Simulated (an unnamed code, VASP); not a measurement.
SiO2 in VASP and in the unnamed code

```
Si O
1.0
     2.56269    0.00000    0.00000
    -1.28134    2.21935    0.00000
     0.00000    0.00000   32.00000
Si O
1 2
Cartesian
  0.0000 0.0000 16.0000
  0.0000 1.4796 17.0860
  0.0000 1.4796 14.9140
```

Change from the starting cell: biaxial strain -0.020, atoms relaxed.

Alike in both runs: functional PBE; dispersion D3(BJ); k mesh 12 × 12 × 1; occupations gaussian, width 0.02 eV; no spin polarisation.

The unnamed code relaxed the structure, and its values are those at the end. VASP's run is a single point on that final structure, the one shown.

|  | VASP | unnamed code |
| --- | --- | --- |
| version | VASP 6.6.1 | unnamed code |
| potentials or method | VASP PAW PBE potentials, release 64 (Si, O), cutoff 520 eV | scalar-relativistic, plane waves, PAW |
| valence electrons in the cell | 16 | 16 |

VASP gave:

* gap on the k mesh at the Fermi level (eV): 3.90
* least direct gap on the mesh (eV): 4.25
* rms of the force components (eV/Å): 0.019

What did the unnamed code give for the same quantities?

gap on the k mesh at the Fermi level (eV): 3.96; least direct gap on the mesh (eV): 4.29; rms of the force components (eV/Å): 0.004.

The unnamed code's warnings: stress scf threshold loose, xc potential rough in thin density.

Run times:

|  | VASP | unnamed code |
| --- | --- | --- |
| wall time | not given | 11 s |
| run on | 1 core | 1 thread |
| processor | Intel Xeon 8259CL | AMD EPYC 7R43 (Zen 3) |
| launch command | `mpirun -np 1 vasp_std > vasp.out` | `dft run input.yaml --threads 1 --pin off --max-ram 2560MiB --backend cpu --events-out ev --progress --plain --runs-dir out` |

Each time is that of a single run on a shared host, so it is rough. The unnamed code's time covers its whole relaxation, of 2 steps. The unnamed code was a development build.
